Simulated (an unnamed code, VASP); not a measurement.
## Ta in VASP and in the unnamed code

INCAR

```
PREC = Accurate
ENCUT = 500
EDIFF = 1E-7
ISMEAR = 0
SIGMA = 0.1
LREAL = False
LASPH = True
NELM = 120
ALGO = Normal
ISIF = 3
LWAVE = False
LCHARG = False
GGA = PE
IBRION = 2
NSW = 100
EDIFFG = -0.01
GGA_COMPAT = False
NELMIN = 4
```

The input KPOINTS:

```
Automatic mesh
0
Gamma
  18 18 18
```

Contents of POSCAR:

```
Ta
1.0
    1.4611242839      0.8435804987      7.5733404683
   -1.4611242839      0.8435804987      7.5733404683
    0.0000000000     -1.6871609973      7.5733404683
Ta
3
Direct
    0.0000000000      0.0000000000      0.0000000000
    0.2222061637      0.2222061637      0.2222061637
    0.7777938363      0.7777938363      0.7777938363
```

Input for the unnamed code:

```yaml
crystal:
  lattice:
    - [1.4611242839, 0.8435804987, 7.5733404683]
    - [-1.4611242839, 0.8435804987, 7.5733404683]
    - [0.0, -1.6871609973, 7.5733404683]
  atoms:
    - { symbol: Ta, position: [0.0, 0.0, 0.0] }
    - { symbol: Ta, position: [0.2222061637, 0.2222061637, 0.2222061637] }
    - { symbol: Ta, position: [0.7777938363, 0.7777938363, 0.7777938363] }
basis:
  ecutwfc: 420
kpoints:
  mp_grid: { grid: [18, 18, 18] }
hamiltonian:
  xc: pbe
scf:
  occupations: { method: gaussian, width: 0.1 }
output:
  forces: true
  stress: true
  eigenvalues: true
relax:
  adjacent_minimum: "off"
  f_tol: 0.01
  max_steps: 80
  cell: { stress_tol: 0.05 }
```

Alike in both runs: task relaxation of cell and atoms; functional PBE; k mesh 18 × 18 × 18; occupations gaussian, width 0.1 eV; no spin polarisation.

|  | VASP | unnamed code |
| --- | --- | --- |
| version | VASP 6.6.1 | unnamed code |
| potentials or method | VASP PAW PBE potentials, release 64 (Ta_pv) | scalar-relativistic, plane waves, PAW |
| plane-wave cutoff (eV) | 500 | 420 |
| valence electrons in the cell | 33 | 39 |

|  | VASP | unnamed code | unnamed code less VASP |
| --- | --- | --- | --- |
| gap on the k mesh at the Fermi level, each at its own relaxed structure (eV) | none | none | - |
| relaxed volume (Å³/atom) | 18.78 | 18.77 | -0.009 |
| relaxed length of the cell vector where the two differ most in proportion (Å) | 7.851 | 7.848 | -0.0029 |

A gap of «none» marks a metal or a gap that the smearing closes. VASP's potentials hold 33 valence electrons a cell and the unnamed code's 39, so a difference there can come from the potentials and not from the codes.

Spin-orbit coupling is off throughout.
